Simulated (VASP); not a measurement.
# C2H2 in VASP: a series of runs, part 2 of 2

VASP 6.6.1. Earlier steps stand in the parts before.

## Step 5: Single point, revPBE+D3(BJ)

Contents of INCAR:

```
PREC = Accurate
ENCUT = 520
EDIFF = 1E-6
ISMEAR = 0
SIGMA = 0.005
LREAL = F
LASPH = T
NELM = 120
ALGO = Normal
ISIF = 2
LWAVE = F
LCHARG = F
GGA = RE
IVDW = 12
NBANDS = 13
GGA_COMPAT = F
NELMDL = -8
```

Contents of KPOINTS:

```
regular mesh
0
Gamma
  1 1 1
```

Contents of POSCAR:

```
HC
1.0
   12.7048579379      0.0000000000      0.0000000000
    0.0000000000     13.2048579379      0.0000000000
    0.0000000000      0.0000000000     13.7048579379
C H
2 2
Direct
    0.4715188700      0.5224566100      0.4725301800
    0.5348723500      0.4877187200      0.5289157200
    0.4153004000      0.5532027000      0.4224472300
    0.5909782500      0.4569033000      0.5790675300
```

Potentials or basis: VASP PAW PBE potentials, release 64 (C, H).

Run with:

```
> cat potpaw_PBE.64/C/POTCAR potpaw_PBE.64/H/POTCAR > POTCAR
> mpirun -np 1 vasp_gam > vasp.out
```

OUTCAR:

```text
PREC = Accurate
   ENCUT = 520
   EDIFF = 1E-6
   ISMEAR = 0
   LREAL = F
   LASPH = T
   NELM = 120
   ISIF = 2
   GGA = RE
   IVDW = 12
   NELMDL = -8
 IVDW          = 12

 ion  position               nearest neighbor table
   1  0.472  0.522  0.473-   3 1.07   2 1.21
   2  0.535  0.488  0.529-   4 1.07   1 1.21
   3  0.415  0.553  0.422-   1 1.07
   4  0.591  0.457  0.579-   2 1.07

  LATTYP: Found a simple orthorhombic cell.
 ALAT       =    12.7048579379
 B/A-ratio  =     1.0393550249
 C/A-ratio  =     1.0787100497

  Lattice vectors:

 A1 = (  12.7048579379,   0.0000000000,   0.0000000000)
 A2 = (   0.0000000000,  13.2048579379,   0.0000000000)
 A3 = (   0.0000000000,   0.0000000000,  13.7048579379)

Analysis of symmetry for initial positions (statically):
=====================================================================
 Subroutine PRICEL returns:
 Original cell was already a primitive cell.

 Routine SETGRP: Setting up the symmetry group for a
 simple orthorhombic supercell.

 Subroutine GETGRP returns: Found  1 space group operations
 (whereof  1 operations were pure point group operations)
 out of a pool of  8 trial point group operations.

The static configuration has the point symmetry C_1 .

Analysis of symmetry for dynamics (positions and initial velocities):
=====================================================================
 Subroutine PRICEL returns:
 Original cell was already a primitive cell.

 Routine SETGRP: Setting up the symmetry group for a
 simple orthorhombic supercell.

 Subroutine GETGRP returns: Found  1 space group operations
 (whereof  1 operations were pure point group operations)
 out of a pool of  8 trial point group operations.

[... 97 lines left out ...]
   IALGO  =     38    algorithm
   IMIX   =      4    mixing-type and parameters
     AMIX     =   0.40;   BMIX     =  1.00
     AMIX_MAG =   1.60;   BMIX_MAG =  1.00
  volume/ion in A,a.u.               =     574.80      3878.95
  Fermi-wavevector in a.u.,A,eV,Ry     =   0.267228  0.504988  0.971604  0.071411
  Thomas-Fermi vector in A             =   1.102288
   LORBIT       =      0    0 simple, 1 ext, 2 COOP (PROOUT), +10 PAW based schemes
   GGA     = RE    functional components
   LHFCALC =     F    Hartree Fock is set to
   AEXX    =    0.0000 exact exchange contribution
   IVDW    =    12    specifies the selected vdW correction
   LEPSILON=     F    determine dielectric tensor
   LRPA    =     F    only Hartree local field effects (RPA)
 non-spin polarized calculation
 Gauss-broadening in eV      SIGMA  =   0.01
  energy-cutoff  :      520.00
  volume of cell :     2299.21
 maximum number of plane-waves:     30981
 NGX is ok and might be reduce to    96

 number of electron      10.0000001 magnetization

 Free energy of the ion-electron system (eV)
  ---------------------------------------------------
  ext. energy  EPLUGINS =         0.00000000
  ---------------------------------------------------
  free energy    TOTEN  =       -22.64948494 eV

  energy without entropy =      -22.64948494  energy(sigma->0) =      -22.64948494

 E-fermi :  -7.0228     XC(G=0):  -0.4133

 val. band max:       -7.0509631493   @ k =   0.0000   0.0000   0.0000
 cond. band min:      -0.3264733841   @ k =   0.0000   0.0000   0.0000
 fundamental gap:      6.7244897651
 Fermi energy:        -7.0228403200

 k-point     1 :       0.0000    0.0000    0.0000
  band No.  band energies     occupation
      1     -18.5382      2.00000
      2     -13.9451      2.00000
      3     -12.0475      2.00000
      4      -7.0512      2.00000
      5      -7.0510      2.00000
      6      -0.3265      0.00000
      7      -0.3130      0.00000
      8      -0.3074      0.00000
      9       0.1236      0.00000
     10       0.5330      0.00000
     11       0.5733      0.00000
     12       0.6182      0.00000
     13       0.7747      0.00000

------------------------ aborting loop because EDIFF is reached ----------------------------------------

 Edisp (eV)   -0.09783

 E8    (eV) :    -0.0580

  FORCE on cell =-STRESS in cart. coord.  units (eV):
  Direction    XX          YY          ZZ          XY          YZ          ZX
  --------------------------------------------------------------------------------------
  -------------------------------------------------------------------------------------
  Total       0.13471     0.01666     0.12149    -0.10092    -0.09684     0.16957
  in kB       0.09387     0.01161     0.08466    -0.07033    -0.06748     0.11816
  external pressure =        0.06 kB  Pullay stress =        0.00 kB

 VOLUME and BASIS-vectors are now :
 -----------------------------------------------------------------------------
  energy-cutoff  :      520.00
  volume of cell :     2299.21
      direct lattice vectors                 reciprocal lattice vectors
    12.704857938  0.000000000  0.000000000     0.078710050  0.000000000  0.000000000
     0.000000000 13.204857938  0.000000000     0.000000000  0.075729705  0.000000000
     0.000000000  0.000000000 13.704857938     0.000000000  0.000000000  0.072966827

 POSITION                                       TOTAL-FORCE (eV/Angst)
 -----------------------------------------------------------------------------------
      5.99058      6.89897      6.47596        -0.255569      0.143504     -0.247378
      6.79548      6.44026      7.24871         0.252964     -0.145271      0.249224
      5.27633      7.30496      5.78958         0.011659     -0.004668      0.010565
      7.50829      6.03334      7.93604        -0.009054      0.006435     -0.012411
 -----------------------------------------------------------------------------------
    total drift:                               -0.000092     -0.000004      0.000042

  FREE ENERGIE OF THE ION-ELECTRON SYSTEM (eV)
  ---------------------------------------------------
  free  energy   TOTEN  =       -22.7473111227 eV

  energy  without entropy=      -22.7473111227  energy(sigma->0) =      -22.74731112
```

It took 2.6 min on 1 thread of Intel Xeon 8481C, shared host; peak memory 1.6 GiB.

What came out:

- Free energy: -22.7473 eV
- Largest force: 0.384 eV/Å
- Gap between the frontier levels: 6.72 eV
- Dispersion energy per atom: -0.024 eV

Forces in eV/Å, atoms in the order of the input:
```
C   -0.256  0.144 -0.247
C    0.253 -0.145  0.249
H    0.012 -0.005  0.011
H   -0.009  0.006 -0.012
```

Caveat: the PAW data sets were made with another functional, which shifts forces and pressure a little.

## Step 6: The runs side by side

```tsv
level	cell	gap on the mesh (eV)	largest force (eV/Å)
revPBE+D3(BJ)	as given, atomic positions A	6.71	0.13
RPBE	as given, atomic positions B	6.72	0.48
RPBE	as given, atomic positions C	6.69	0.13
revPBE+D3(BJ)	as given, atomic positions B	6.72	0.38
```

Alike in all rows: task single point; potentials or basis VASP PAW PBE potentials, release 64 (C, H); no spin polarisation; k mesh 1 × 1 × 1; cutoff (eV) 520; smearing gaussian 0.005 eV.

Caveats: the PAW data sets were made with another functional, which shifts forces and pressure a little.

Total energies depend on the potentials used, so only differences within one code and one set of settings carry meaning.
